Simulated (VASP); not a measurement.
Write the native input for VASP 6.6.1 that does the following.

```
Task                   : single point
Functional             : PBE
Dispersion             : D3(BJ)
Potentials or basis    : VASP PAW PBE potentials, release 64 (Si, O)
Cutoff                 : 600 eV
k mesh                 : 6 × 6 × 4
Occupations            : gaussian, width 0.05 eV
Spin                   : no spin polarisation
Dipole correction      : no
Further INCAR settings : ALGO = Normal; EDIFF = 1e-06; NBANDS = 34
```

The structure of SiO2 lies in POSCAR:

```
SiO2
1.0
    4.1798594117     -0.2458740830      0.0000000000
   -2.3028629079      3.7428014763      0.0000000000
    0.0000000000      0.0000000000      5.4226224950
Si O
3 6
Direct
    0.4662493943      0.0000000000      0.6666666667
    0.0000000000      0.4662493943      0.3333333333
    0.5337506057      0.5337506057      0.0000000000
    0.2737061067      0.4101938265      0.2200185250
    0.5898061735      0.8635122802      0.8866851916
    0.1364877198      0.7262938933      0.5533518583
    0.4101938265      0.2737061067      0.7799814750
    0.8635122802      0.5898061735      0.1133148084
    0.7262938933      0.1364877198      0.4466481417
```

One way to write it, as run:

INCAR

```
PREC = Accurate
ENCUT = 600
EDIFF = 1E-6
ISMEAR = 0
SIGMA = 0.05
LREAL = False
LASPH = True
NELM = 120
ALGO = Normal
ISIF = 2
LWAVE = False
LCHARG = False
GGA = PE
IVDW = 12
NBANDS = 34
GGA_COMPAT = False
```

KPOINTS

```
Automatic mesh
0
Gamma
  6 6 4
```

Potentials or basis: VASP PAW PBE potentials, release 64 (Si, O).

Command:

```console
$ cat potpaw_PBE.64/Si/POTCAR potpaw_PBE.64/O/POTCAR > POTCAR
$ mpirun -np 1 vasp_std > vasp.out
```

It gave:

| Item | Value |
| --- | --- |
| Pressure | 116.7 GPa |
| Largest force | 15.685 eV/Å |
| Band gap on the k mesh | 7.45 eV (least direct gap 7.82 eV) |
| Dispersion energy per atom | -0.205 eV |

Caveat: the stress differs along the axes, from 97 to 127 GPa; forces of over 1 eV/Å act on the atoms, so gaps and moduli don't describe the material at rest.

Wall time 3.2 min on 1 thread of Oxide Virtual Turin-like Processor (shared host), peak memory 0.32 GiB.
